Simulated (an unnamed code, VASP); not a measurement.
## Bi2Te3 in VASP and in the unnamed code

```xyz
5
Lattice="2.2085 1.2751 9.7477 -2.2085 1.2751 9.7477 0.0000 -2.5502 9.7477" Properties=species:S:1:pos:R:3 pbc="T T T"
Bi    0.0000    0.0000   23.7455
Bi    0.0000    0.0000   11.7558
Te    0.0000    0.0000   17.8676
Te    0.0000    0.0000    5.8486
Te    0.0000    0.0000    0.0000
```

Change from the starting cell: zz strain of -2 %, crystal datasets.

Alike in both runs: task electric field gradients; functional LDA; k mesh 8 × 8 × 8; occupations fermi-dirac, width 0.08 eV; no spin polarisation.

```csv
,VASP,unnamed code
version,VASP 6.6.1,unnamed code
potentials or method,"VASP PAW LDA potentials, release 64 (Bi_d, Te), cutoff 520 eV","all-electron PAW with datasets made for the crystal, scalar-relativistic"
```

```tsv
	VASP	unnamed code	unnamed code less VASP
pressure (GPa)	-0.8	-0.9	-0.07
traceless stress, the component that is largest in VASP (GPa)	-0.43	-0.43	+0.006
rms of the force components (eV/Å)	0.484	0.475	-0.0093
size of Vzz on the site where it differs most (V/Å²)	61.8	68.8	+6.97
```

LDA's correlation is that of Perdew and Zunger in VASP and of Perdew and Wang (1992) in the unnamed code. Atom by atom the forces differ by 0.011 eV/Å (rms over components). The unnamed code ran all-electron here, and VASP with PAW potentials.

Spin-orbit coupling is off throughout.

Run times:

- unnamed code: 18 s of wall time on 2 threads of an Intel Xeon 6975P-C (Granite Rapids), started by `dft run input.yaml --threads 2 --pin off --max-ram 8192MiB --backend cpu --events-out ev --progress --plain --runs-dir out`.

Each time is that of a single run on a shared host, so it is rough. A time includes anything else that the run computed. The unnamed code was a development build.
